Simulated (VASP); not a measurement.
# TeWSe in VASP: single point with PBEsol+D4

Aim: the single point of TeWSe with PBEsol+D4.

Program: VASP 6.6.1. These are calculated values, not measurements. Logs are shortened: lines on timing, memory, paths and dates and some standing lists are left out, and cuts for length are marked.

**1. The cell of the first run**

The cell holds a slab with vacuum, 3 atoms: a = 3.303 Å, b = 3.303 Å, c = 25.040 Å, α = 90.00°, β = 90.00°, γ = 120.00°.

**2. Single point, PBEsol+D4**

The input, INCAR:

```
SYSTEM = TeWSe
PREC = Accurate
ENCUT = 400
EDIFF = 1E-6
ISMEAR = 0
SIGMA = 0.04
LREAL = .False.
LASPH = .True.
NELM = 120
ALGO = Normal
ISIF = 2
LWAVE = .False.
LCHARG = .True.
LDIPOL = .True.
IDIPOL = 3
DIPOL = 0.5 0.5 0.638
GGA = PS
IVDW = 13
LELF = .True.
LVHAR = .True.
LVACPOTAV = .True.
NBANDS = 20
GGA_COMPAT = .False.
NELMDL = -8
```

The input, KPOINTS:

```
regular mesh
0
Gamma
  12 12 1
  0 0 0
```

The input, POSCAR:

```
TeWSe
1.0
    3.3033699307      0.0000000000      0.0000000000
   -1.6516849654      2.8608022781      0.0000000000
    0.0000000000      0.0000000000     25.0400000000
Se W Te
1 1 1
Direct
    0.6666666667      0.3333333333      0.5692661373
    0.3333333333      0.6666666667      0.6349670552
    0.6666666667      0.3333333333      0.7107858946
```

Potentials or basis: VASP PAW PBE potentials, release 64 (Se, W_sv, Te).

Run with:

```
> cat potpaw_PBE.64/Se/POTCAR potpaw_PBE.64/W_sv/POTCAR potpaw_PBE.64/Te/POTCAR > POTCAR
> mpirun -np 1 vasp_std > vasp.out
```

OUTCAR:

```text
SYSTEM = TeWSe
   PREC = Accurate
   ENCUT = 400
   EDIFF = 1E-6
   ISMEAR = 0
   LREAL = .False.
   LASPH = .True.
   NELM = 120
   ISIF = 2
   GGA = PS
   IVDW = 13
   NELMDL = -8

 ion  position               nearest neighbor table
   1  0.667  0.333  0.569-   2 2.52   2 2.52   2 2.52
   2  0.333  0.667  0.635-   1 2.52   1 2.52   1 2.52   3 2.69   3 2.69   3 2.69
   3  0.667  0.333  0.711-   2 2.69   2 2.69   2 2.69

  LATTYP: Found a hexagonal cell.
 ALAT       =     3.3033699307
 C/A-ratio  =     7.5801380182

  Lattice vectors:

 A1 = (   3.3033699307,   0.0000000000,   0.0000000000)
 A2 = (  -1.6516849654,   2.8608022781,   0.0000000000)
 A3 = (   0.0000000000,   0.0000000000,  25.0400000000)

Analysis of symmetry for initial positions (statically):
=====================================================================
 Subroutine PRICEL returns:
 Original cell was already a primitive cell.

 Routine SETGRP: Setting up the symmetry group for a
 hexagonal supercell.

 Subroutine GETGRP returns: Found  6 space group operations
 (whereof  6 operations were pure point group operations)
 out of a pool of 24 trial point group operations.

The static configuration has the point symmetry C_3v.

Analysis of symmetry for dynamics (positions and initial velocities):
=====================================================================
 Subroutine PRICEL returns:
 Original cell was already a primitive cell.

 Routine SETGRP: Setting up the symmetry group for a
 hexagonal supercell.

 Subroutine GETGRP returns: Found  6 space group operations
 (whereof  6 operations were pure point group operations)
 out of a pool of 24 trial point group operations.

The dynamic configuration has the point symmetry C_3v.

 Subroutine INISYM returns: Found  6 space group operations
 (whereof  6 operations are pure point group operations),
 and found     1 'primitive' translations

----------------------------------------------------------------------------------------

                                     Primitive cell

  volume of cell :     236.6352

  direct lattice vectors                    reciprocal lattice vectors
     3.303369931  0.000000000  0.000000000     0.302721167  0.174776147  0.000000000
    -1.651684965  2.860802278  0.000000000     0.000000000  0.349552294  0.000000000
     0.000000000  0.000000000 25.040000000     0.000000000  0.000000000  0.039936102

  length of vectors
     3.303369931  3.303369931 25.040000000     0.349552294  0.349552294  0.039936102
[... 81 lines left out ...]
   IBRION =     -1    ionic relax: 0-MD 1-quasi-New 2-CG
   NFREE  =      0    steps in history (QN), initial steepest desc. (CG)
   ISIF   =      2    stress and relaxation
   ISYM   =      2    0-nonsym 1-usesym 2-fastsym
   POTIM  = 0.5000    time-step for ionic-motion
   TEBEG  =    0.0;   TEEND  =   0.0 temperature during run
   PSTRESS=    0.0 pullay stress
   NELECT =      26.0000    total number of electrons
   NUPDOWN=      -1.0000    fix difference up-down
   EMIN   =  10.00;   EMAX   =-10.00  energy-range for DOS
   EFERMI =   0.00;   METHOD = LEGACY
   ISMEAR =     0;   SIGMA  =   0.04  broadening in eV -4-tet -1-fermi 0-gaus
   EFERMI_NEDOS =   21; number of points for ismear=-14 and -15
   IALGO  =     38    algorithm
   IMIX   =      4    mixing-type and parameters
     AMIX     =   0.40;   BMIX     =  1.00
     AMIX_MAG =   1.60;   BMIX_MAG =  1.00
  volume/ion in A,a.u.               =      78.88       532.30
  Fermi-wavevector in a.u.,A,eV,Ry     =   0.784102  1.481739  8.365089  0.614817
  Thomas-Fermi vector in A             =   1.888167
   LORBIT       =      0    0 simple, 1 ext, 2 COOP (PROOUT), +10 PAW based schemes
   GGA     = PS    functional components
   LHFCALC =     F    Hartree Fock is set to
   AEXX    =    0.0000 exact exchange contribution
   IVDW    =    13    specifies the selected vdW correction
   LEPSILON=     F    determine dielectric tensor
   LRPA    =     F    only Hartree local field effects (RPA)
 non-spin polarized calculation
 Gauss-broadening in eV      SIGMA  =   0.04
  energy-cutoff  :      400.00
  volume of cell :      236.64
 maximum number of plane-waves:      4353
 NGX is ok and might be reduce to    24
   NGX = 11   NGY = 11   NGZ = 81

 dipolmoment           0.000000      0.000000      0.000002 electrons x Angstroem

 number of electron      25.9999998 magnetization

 dipolmoment           0.000000      0.000000     -0.036133 electrons x Angstroem

 Free energy of the ion-electron system (eV)
  ---------------------------------------------------
  ext. energy  EPLUGINS =         0.00000000
  ---------------------------------------------------
  free energy    TOTEN  =       -22.00008678 eV

  energy without entropy =      -22.00008678  energy(sigma->0) =      -22.00008678

 E-fermi :  -1.2270     XC(G=0):  -3.4222

 val. band max:       -1.5729508903   @ k =   0.3333   0.3333   0.0000
 cond. band min:      -0.1188465379   @ k =   0.1667   0.1667   0.0000
 fundamental gap:      1.4541043524
 Fermi energy:        -1.2269754891

 k-point     1 :       0.0000    0.0000    0.0000
  band No.  band energies     occupation
      1     -75.2820      2.00000
      2     -39.5951      2.00000
      3     -39.4015      2.00000
      4     -39.4015      2.00000
      5     -15.9434      2.00000
      6     -14.5371      2.00000
[... 426 lines left out ...]
     19       4.5405      0.00000
     20       6.6146      0.00000

------------------------ aborting loop because EDIFF is reached ----------------------------------------

  DFT-D4 for vdW energy calculation

  Edisp (eV):   -0.66008

  FORCE on cell =-STRESS in cart. coord.  units (eV):
  Direction    XX          YY          ZZ          XY          YZ          ZX
  --------------------------------------------------------------------------------------
  -------------------------------------------------------------------------------------
  Total       1.48462     1.48462     0.18526    -0.00000     0.00000     0.00000
  in kB      10.05188    10.05188     1.25432    -0.00000     0.00000     0.00000
  external pressure =        7.12 kB  Pullay stress =        0.00 kB

 VOLUME and BASIS-vectors are now :
 -----------------------------------------------------------------------------
  energy-cutoff  :      400.00
  volume of cell :      236.64
      direct lattice vectors                 reciprocal lattice vectors
     3.303369931  0.000000000  0.000000000     0.302721167  0.174776147  0.000000000
    -1.651684965  2.860802278  0.000000000     0.000000000  0.349552294  0.000000000
     0.000000000  0.000000000 25.040000000     0.000000000  0.000000000  0.039936102

 POSITION                                       TOTAL-FORCE (eV/Angst)
 -----------------------------------------------------------------------------------
      1.65168      0.95360     14.25442        -0.000000     -0.000000     -0.069251
     -0.00000      1.90720     15.89958         0.000000     -0.000000      0.023594
      1.65168      0.95360     17.79808         0.000000      0.000000      0.045656
 -----------------------------------------------------------------------------------
    total drift:                                0.000000     -0.000000      0.000587

  FREE ENERGIE OF THE ION-ELECTRON SYSTEM (eV)
  ---------------------------------------------------
  free  energy   TOTEN  =       -22.6601657694 eV

  energy  without entropy=      -22.6601657694  energy(sigma->0) =      -22.66016577

 vacuum level on the upper side and lower side of the slab         3.028         3.720
```

OSZICAR:

```text
N       E                     dE             d eps       ncg     rms          rms(c)
DAV:   1     0.148705649371E+03    0.14871E+03   -0.11899E+04   920   0.823E+02
DAV:   2    -0.104250579530E+02   -0.15913E+03   -0.15409E+03  1024   0.203E+02
DAV:   3    -0.226425753271E+02   -0.12218E+02   -0.12138E+02  1060   0.553E+01
[... 18 lines left out ...]
DAV:  22    -0.220000593948E+02   -0.12555E-04   -0.39680E-07   764   0.362E-03    0.446E-03
DAV:  23    -0.220000785077E+02   -0.19113E-04   -0.56218E-07   804   0.356E-03    0.188E-03
DAV:  24    -0.220000831531E+02   -0.46453E-05   -0.56629E-08   704   0.104E-03    0.180E-03
DAV:  25    -0.220000861277E+02   -0.29747E-05   -0.60066E-08   732   0.728E-04    0.985E-04
DAV:  26    -0.220000867845E+02   -0.65679E-06   -0.16010E-08   612   0.602E-04
   1 F= -.22660166E+02 E0= -.22660166E+02  d E =-.101338E-35
```

stdout:

```text
POSCAR found type information on POSCAR SeW Te
 POSCAR found :  3 types and       3 ions
 scaLAPACK will be used
 -----------------------------------------------------------------------------
|                                                                             |
[... 23 lines left out ...]
|     field-free region was found. Please increase the size of  your cell     |
|     in the dimension of the dipole correction to obtain accurate            |
|     workfunction values.                                                    |
|                                                                             |
 -----------------------------------------------------------------------------
```

It took 3.7 min on 1 thread of Intel Xeon 8259CL, shared host; peak memory 0.34 GiB.

Results:

| Item | Value |
| --- | --- |
| Free energy | -22.6602 eV |
| Largest force | 0.069 eV/Å |
| Band gap on the k mesh | 1.45 eV (least direct gap 1.81 eV) |
| Dispersion energy per atom | -0.220 eV |

Forces on the atoms (eV/Å):
```
Se   0.000  0.000 -0.069
W    0.000  0.000  0.024
Te   0.000  0.000  0.046
```

Caveat: the PAW data sets were made with another functional, which shifts forces and pressure a little; spin-orbit coupling is left out, which moves the levels of the heavy elements.
